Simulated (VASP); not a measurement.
# Eu (Fm-3m) in VASP: notebook

Eu is run at these levels: PBE; tasks: single point.

Program: VASP 6.6.1. These are calculated values, not measurements. Logs are shortened: lines on timing, memory, paths and dates and some standing lists are left out, and cuts for length are marked.

**1. The cell of the first run**

Symmetry: Fm-3m, No. 225, cubic system. Conventional cell: a = 5.410 Å, b = 5.410 Å, c = 5.410 Å, α = 90.00°, β = 90.00°, γ = 90.00°. Eu (site symmetry m-3m) has 12 Eu at 3.83 Å within 5.0 Å.

**2. Single point, PBE, collinear spin, ferromagnetic start (volume scaled by 0.96)**

Input file INCAR:

```
PREC = Accurate ; ENCUT = 520
EDIFF = 1E-7 ; ISMEAR = -1
SIGMA = 0.03 ; LREAL = F
LASPH = T ; NELM = 150
ALGO = Normal ; ISIF = 2
LWAVE = F ; LCHARG = F
ISPIN = 2 ; MAGMOM = 7
LORBIT = 11 ; LMAXMIX = 6
GGA = PE ; NBANDS = 18
```

Input file KPOINTS:

```
Automatic mesh
0
Gamma
  12 12 12
```

Input file POSCAR:

```
Eu
1.0
    0.0000000000      2.7047644188      2.7047644188
    2.7047644188      0.0000000000      2.7047644188
    2.7047644188      2.7047644188      0.0000000000
Eu
1
Direct
    0.0000000000      0.0000000000      0.0000000000
```

Potentials or basis: VASP PAW PBE potentials, release 64 (Eu).

Launch:

```console
cat potpaw_PBE.64/Eu/POTCAR > POTCAR
mpirun -np 1 vasp_std > vasp.out
```

OUTCAR:

```text
PREC = Accurate
   ENCUT = 520
   EDIFF = 1E-7
   ISMEAR = -1
   LREAL = F
   LASPH = T
   NELM = 150
   ISIF = 2
   ISPIN = 2
   LORBIT = 11
   GGA = PE

 ion  position               nearest neighbor table
   1  0.000  0.000  0.000-

  LATTYP: Found a face centered cubic cell.
 ALAT       =     5.4095288376

  Lattice vectors:

 A1 = (   0.0000000000,   2.7047644188,   2.7047644188)
 A2 = (   2.7047644188,   0.0000000000,   2.7047644188)
 A3 = (   2.7047644188,   2.7047644188,   0.0000000000)

Analysis of symmetry for initial positions (statically):
=====================================================================
 Subroutine PRICEL returns:
 Original cell was already a primitive cell.

 Routine SETGRP: Setting up the symmetry group for a
 face centered cubic supercell.

 Subroutine GETGRP returns: Found 48 space group operations
 (whereof 48 operations were pure point group operations)
 out of a pool of 48 trial point group operations.

The static configuration has the point symmetry O_h .

Analysis of symmetry for dynamics (positions and initial velocities):
=====================================================================
 Subroutine PRICEL returns:
 Original cell was already a primitive cell.

 Routine SETGRP: Setting up the symmetry group for a
 face centered cubic supercell.

 Subroutine GETGRP returns: Found 48 space group operations
 (whereof 48 operations were pure point group operations)
 out of a pool of 48 trial point group operations.

The dynamic configuration has the point symmetry O_h .

Analysis of structural, dynamic, and magnetic symmetry:
=====================================================================
 Subroutine PRICEL returns:
 Original cell was already a primitive cell.

 Routine SETGRP: Setting up the symmetry group for a
 face centered cubic supercell.

 Subroutine GETGRP returns: Found 48 space group operations
 (whereof 48 operations were pure point group operations)
 out of a pool of 48 trial point group operations.

The overall configuration has the point symmetry O_h .

 Subroutine INISYM returns: Found 48 space group operations
 (whereof 48 operations are pure point group operations),
 and found     1 'primitive' translations

----------------------------------------------------------------------------------------

                                     Primitive cell

  volume of cell :      39.5748

  direct lattice vectors                    reciprocal lattice vectors
     0.000000000  2.704764419  2.704764419    -0.184858983  0.184858983  0.184858983
     2.704764419  0.000000000  2.704764419     0.184858983 -0.184858983  0.184858983
     2.704764419  2.704764419  0.000000000     0.184858983  0.184858983 -0.184858983

  length of vectors
     3.825114524  3.825114524  3.825114524     0.320185151  0.320185151  0.320185151

  position of ions in fractional coordinates (direct lattice)
     0.000000000  0.000000000  0.000000000

  ion indices of the primitive-cell ions
   primitive index   ion index
                 1           1

----------------------------------------------------------------------------------------

 KPOINTS: Automatic mesh

Automatic generation of k-mesh.
 Grid dimensions read from file:
 generate k-points for:   12   12   12

 Generating k-lattice:

  Cartesian coordinates                     Fractional coordinates (reciprocal lattice)
    -0.015404915  0.015404915  0.015404915     0.083333333  0.000000000  0.000000000
     0.015404915 -0.015404915  0.015404915     0.000000000  0.083333333  0.000000000
     0.015404915  0.015404915 -0.015404915     0.000000000  0.000000000  0.083333333

  Length of vectors
     0.026682096  0.026682096  0.026682096

  Shift w.r.t. Gamma in fractional coordinates (k-lattice)
     0.000000000  0.000000000  0.000000000

 Subroutine IBZKPT returns following result:
 ===========================================

 Found     72 irreducible k-points:

 Following reciprocal coordinates:
            Coordinates               Weight
  0.000000  0.000000  0.000000      1.000000
  0.083333  0.000000  0.000000      8.000000
  0.166667  0.000000  0.000000      8.000000
  0.250000  0.000000  0.000000      8.000000
  0.333333  0.000000  0.000000      8.000000
  0.416667  0.000000  0.000000      8.000000
[... 16 lines left out ...]
  0.500000  0.166667  0.000000     24.000000
 -0.416667  0.166667  0.000000     24.000000
 [... further k-points ...]
   k-points           NKPTS =     72   k-points in BZ     NKDIM =     72   number of bands    NBANDS=     18
   number of dos      NEDOS =    301   number of ions     NIONS =      1
   total plane-waves  NPLWV =  21952
   dimension x,y,z NGX =    28 NGY =   28 NGZ =   28
   dimension x,y,z NGXF=    56 NGYF=   56 NGZF=   56
   ions per type =               1
   NGX,Y,Z   is equivalent  to a cutoff of  12.17, 12.17, 12.17 a.u.
   NGXF,Y,Z  is equivalent  to a cutoff of  24.34, 24.34, 24.34 a.u.
 SYSTEM =  unknown system
   PREC   = accura    normal or accurate (medium, high low for compatibility)
   ISTART =      0    job   : 0-new  1-cont  2-samecut
   ICHARG =      2    charge: 1-file 2-atom 10-const
   ISPIN  =      2    spin polarized calculation?
   LNONCOLLINEAR =      F non collinear calculations
   LSORBIT =      F    spin-orbit coupling
   LASPH  =      T    aspherical Exc in radial PAW
   ENCUT  =  520.0 eV  38.22 Ry    6.18 a.u.   7.11  7.11  7.11*2*pi/ulx,y,z
   NELM   =    150;   NELMIN=  2; NELMDL= -5     # of ELM steps
   EDIFF  = 0.1E-06   stopping-criterion for ELM
   LREAL  =      F    real-space projection
   EDIFFG = 0.1E-05   stopping-criterion for IOM
   NSW    =      0    number of steps for IOM
   IBRION =     -1    ionic relax: 0-MD 1-quasi-New 2-CG
   NFREE  =      0    steps in history (QN), initial steepest desc. (CG)
   ISIF   =      2    stress and relaxation
   ISYM   =      2    0-nonsym 1-usesym 2-fastsym
   POTIM  = 0.5000    time-step for ionic-motion
   TEBEG  =    0.0;   TEEND  =   0.0 temperature during run
   PSTRESS=    0.0 pullay stress
   NELECT =      17.0000    total number of electrons
   NUPDOWN=      -1.0000    fix difference up-down
   EMIN   =  10.00;   EMAX   =-10.00  energy-range for DOS
   EFERMI =   0.00;   METHOD = LEGACY
   ISMEAR =    -1;   SIGMA  =   0.03  broadening in eV -4-tet -1-fermi 0-gaus
   EFERMI_NEDOS =   21; number of points for ismear=-14 and -15
   IALGO  =     38    algorithm
   IMIX   =      4    mixing-type and parameters
     AMIX     =   0.40;   BMIX     =  1.00
     AMIX_MAG =   1.60;   BMIX_MAG =  1.00
  volume/ion in A,a.u.               =      39.57       267.06
  Fermi-wavevector in a.u.,A,eV,Ry     =   1.235241  2.334267 20.760046  1.525820
  Thomas-Fermi vector in A             =   2.369898
   LORBIT       =     11    0 simple, 1 ext, 2 COOP (PROOUT), +10 PAW based schemes
   GGA     = PE    functional components
   LHFCALC =     F    Hartree Fock is set to
   AEXX    =    0.0000 exact exchange contribution
   IVDW    =     0    specifies the selected vdW correction
   LEPSILON=     F    determine dielectric tensor
   LRPA    =     F    only Hartree local field effects (RPA)
 spin polarized calculation
  energy-cutoff  :      520.00
  volume of cell :       39.57
 maximum number of plane-waves:      1090
   NGX = 15   NGY = 15   NGZ = 15

 number of electron      16.9999995 magnetization       7.5369801

 Free energy of the ion-electron system (eV)
  ---------------------------------------------------
  ext. energy  EPLUGINS =         0.00000000
  ---------------------------------------------------
  free energy    TOTEN  =       -11.46276319 eV

  energy without entropy =      -11.45867842  energy(sigma->0) =      -11.46072081

 E-fermi :   2.2892     XC(G=0):  -9.0556

 val. band max:        2.2702695726   @ k =   0.3333   0.3333   0.0000
 cond. band min:       2.3019234942   @ k =  -0.4167   0.3333   0.0000
 fundamental gap:      0.0316539216
 Fermi energy:         2.2891821113

 spin component 1

 k-point     1 :       0.0000    0.0000    0.0000
  band No.  band energies     occupation
      1     -39.2654      1.00000
      2     -17.7760      1.00000
      3     -17.7760      1.00000
      4     -17.7760      1.00000
      5      -2.2365      1.00000
      6       1.7018      1.00000
[... 10 lines left out ...]
     17       6.1630      0.00000
     18      10.7287      0.00000

 k-point     2 :       0.0833    0.0000    0.0000
  band No.  band energies     occupation
      1     -39.2626      1.00000
      2     -17.8145      1.00000
      3     -17.7808      1.00000
      4     -17.7808      1.00000
      5      -2.0736      1.00000
      6       1.6995      1.00000
[... 10 lines left out ...]
     17       6.0769      0.00000
     18      11.0827      0.00000
[... 442 lines left out ...]
 k-point    24 :      -0.4167    0.1667    0.0000
  band No.  band energies     occupation
      1     -39.2187      1.00000
      2     -18.2683      1.00000
      3     -17.9479      1.00000
      4     -17.8679      1.00000
      5       0.8702      1.00000
      6       1.6997      1.00000
[... 10 lines left out ...]
     17       8.0855      0.00000
     18       9.2818      0.00000

 [... further k-points ...]

 spin component 2

 k-point     1 :       0.0000    0.0000    0.0000
  band No.  band energies     occupation
      1     -36.1090      1.00000
      2     -15.3907      1.00000
      3     -15.3907      1.00000
      4     -15.3907      1.00000
      5      -1.1763      1.00000
      6       5.3106      0.00000
[... 10 lines left out ...]
     17       7.4179      0.00000
     18      12.5280      0.00000

 k-point     2 :       0.0833    0.0000    0.0000
  band No.  band energies     occupation
      1     -36.1054      1.00000
      2     -15.4383      1.00000
      3     -15.3965      1.00000
      4     -15.3965      1.00000
      5      -1.0057      1.00000
      6       5.0224      0.00000
[... 10 lines left out ...]
     17       7.4008      0.00000
     18      12.8340      0.00000
[... 442 lines left out ...]
 k-point    24 :      -0.4167    0.1667    0.0000
  band No.  band energies     occupation
      1     -36.0497      1.00000
      2     -15.9902      1.00000
      3     -15.5986      1.00000
      4     -15.5005      1.00000
      5       2.0680      0.99937
      6       3.4699      0.00000
[... 10 lines left out ...]
     17       9.5311      0.00000
     18      10.7147      0.00000

 [... further k-points ...]
[... 5 lines left out ...]
  --------------------------------------------------------------------------------------
  -------------------------------------------------------------------------------------
  Total        0.1170938      0.1170938      0.1170938      0.0000000      0.0000000      0.0000000
  in kB        4.7405231      4.7405231      4.7405231      0.0000000      0.0000000      0.0000000
  external PRESSURE =       4.7405231 kB  Pullay stress =       0.0000000 kB

 VOLUME and BASIS-vectors are now :
 -----------------------------------------------------------------------------
  energy-cutoff  :      520.00
  volume of cell :       39.57
      direct lattice vectors                 reciprocal lattice vectors
     0.000000000  2.704764419  2.704764419    -0.184858983  0.184858983  0.184858983
     2.704764419  0.000000000  2.704764419     0.184858983 -0.184858983  0.184858983
     2.704764419  2.704764419  0.000000000     0.184858983  0.184858983 -0.184858983

 POSITION                                       TOTAL-FORCE (eV/Angst)
 -----------------------------------------------------------------------------------
      0.00000      0.00000      0.00000         0.000000      0.000000      0.000000
 -----------------------------------------------------------------------------------
    total drift:                               -0.000000     -0.000000     -0.000000

  FREE ENERGIE OF THE ION-ELECTRON SYSTEM (eV)
  ---------------------------------------------------
  free  energy   TOTEN  =       -11.4627631873 eV

  energy  without entropy=      -11.4586784230  energy(sigma->0) =      -11.46072081

 total charge

# of ion       s       p       d       f       tot
--------------------------------------------------
    1        2.086   5.703   0.345   6.616  14.750

 magnetization (x)

# of ion       s       p       d       f       tot
--------------------------------------------------
    1        0.001  -0.084   0.208   6.613   6.738
```

It took 2.2 min on 1 thread of Intel Xeon Platinum 8259CL at 2.50GHz (Skylake/Cascade Lake), shared host; peak memory 0.24 GiB.

What came out:

```yaml
Free_energy: -11.4628 eV
Pressure: 0.5 GPa
Net_moment: 7.54 μB per cell
Site_moments: Eu +6.74 μB
Valence_electrons_inside_the_program's_atomic_spheres: Eu 14.75
```

Levels at points of the mesh, in eV from the Fermi level:
Spin up:
| k point | band 9 | band 10 | band 11 | band 12 | band 13 | band 14 | band 15 | band 16 |
| --- | --- | --- | --- | --- | --- | --- | --- | --- |
| (0.00, 0.00, 0.00) | -0.46 | -0.33 | -0.33 | -0.33 | 1.81 | 1.81 | 1.81 | 3.87 |
| (0.50, 0.00, 0.00) | -0.42 | -0.33 | -0.33 | -0.32 | 0.77 | 1.65 | 1.65 | 5.38 |
| (0.50, 0.50, 0.00) | -0.48 | -0.44 | -0.35 | -0.35 | -0.33 | 2.09 | 5.42 | 5.82 |
Spin down:
```tsv
k point	band 3	band 4	band 5	band 6	band 7	band 8
(0.00, 0.00, 0.00)	-17.68	-17.68	-3.47	3.02	3.02	3.02
(0.50, 0.00, 0.00)	-17.77	-17.77	-0.80	1.74	2.77	2.77
(0.50, 0.50, 0.00)	-17.91	-17.91	-0.73	0.39	3.10	4.18
```

Caveat: spin-orbit coupling is left out, which moves the levels of the heavy elements. The state reached can hang on the start; a lower one may exist.

(Part 1 of 2 ends here.)
